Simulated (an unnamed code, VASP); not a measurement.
One calculation of MoRu2, two programs

```
Mo Ru
1.0
     2.75659    0.00000    0.00000
    -1.37830    2.38728    0.00000
     0.00000    0.00000   13.16408
Mo Ru
2 4
Direct
  0.66667 0.33333 0.25000
  0.33333 0.66667 0.75000
  0.66667 0.33333 0.91794
  0.66667 0.33333 0.58206
  0.33333 0.66667 0.08206
  0.33333 0.66667 0.41794
```

Alike in both runs: functional PBE; k mesh 18 × 18 × 4; occupations gaussian, width 0.1 eV; no spin polarisation.

The unnamed code relaxed the structure, and its values are those at the end. VASP's run is a single point on that final structure, the one shown.

|  | VASP | unnamed code |
| --- | --- | --- |
| version | VASP 6.6.1 | unnamed code |
| potentials or method | VASP PAW PBE potentials, release 64 (Mo_sv, Ru_pv) | scalar-relativistic, plane waves, PAW |
| plane-wave cutoff (eV) | 520 | 420 |
| valence electrons in the cell | 84 | 92 |

VASP gave:

- gap on the k mesh at the Fermi level (eV): none
- pressure (GPa): 0.1
- rms of the force components (eV/Å): 0.006

Q: Estimate the unnamed code's values.

A: gap on the k mesh at the Fermi level (eV): none; pressure (GPa): 0.0; rms of the force components (eV/Å): 0.000.

A gap of «none» marks a metal or a gap that the smearing closes. VASP's potentials hold 84 valence electrons a cell and the unnamed code's 92, so a difference there can come from the potentials and not from the codes.

Run times:

- unnamed code: 93 s of wall time on 1 thread of an AMD EPYC 7R13 (Zen 3), started by `dft run input.yaml --threads 1 --pin off --max-ram 2560MiB --backend cpu --events-out ev --progress --plain --runs-dir out`.

Each time is that of a single run on a host shared with other jobs, which can slow it. The unnamed code's time covers its whole relaxation, of 6 steps. The unnamed code was a development build.
